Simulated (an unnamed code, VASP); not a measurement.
# One calculation of Sn, two programs

```
Sn
1.0
    -1.95149    1.95149    1.89465
     1.95149   -1.95149    1.89465
     1.95149    1.95149   -1.89465
Sn
1
Direct
  0.00000 0.00000 0.00000
```

Change from the starting cell: strain +0.030 along x and y, +0.000 along z, atoms carried along.

Alike in both runs: task single point; functional PBEsol; k mesh 18 × 18 × 18; occupations gaussian, width 0.15 eV; no spin polarisation.

|  | VASP | unnamed code |
| --- | --- | --- |
| version | VASP 6.6.1 | unnamed code |
| potentials or method | VASP PAW PBE potentials, release 64 (Sn_d) | scalar-relativistic, plane waves, PAW |
| plane-wave cutoff (eV) | 520 | 420 |
| valence electrons in the cell | 14 | 14 |

```tsv
	VASP	unnamed code	unnamed code less VASP
gap on the k mesh at the Fermi level (eV)	none	none	-
pressure (GPa)	-4.3	-4.3	-0.04
traceless stress, the component that is largest in VASP (GPa)	-0.44	-0.44	-0.001
```

VASP's potentials were made for PBE, not for PBEsol. A gap of «none» marks a metal or a gap that the smearing closes.

Run times:

- unnamed code: 13 s of wall time on 1 thread of an Intel Xeon at 2.5 GHz (Skylake/Cascade Lake), started by `dft run input.yaml --threads 1 --pin off --max-ram 2560MiB --backend cpu --events-out ev --progress --plain --runs-dir out`.

Each run was timed once on a host shared with other jobs, which can slow it. A time includes anything else that the run computed. The unnamed code was a development build. These times show the scale of the cost.
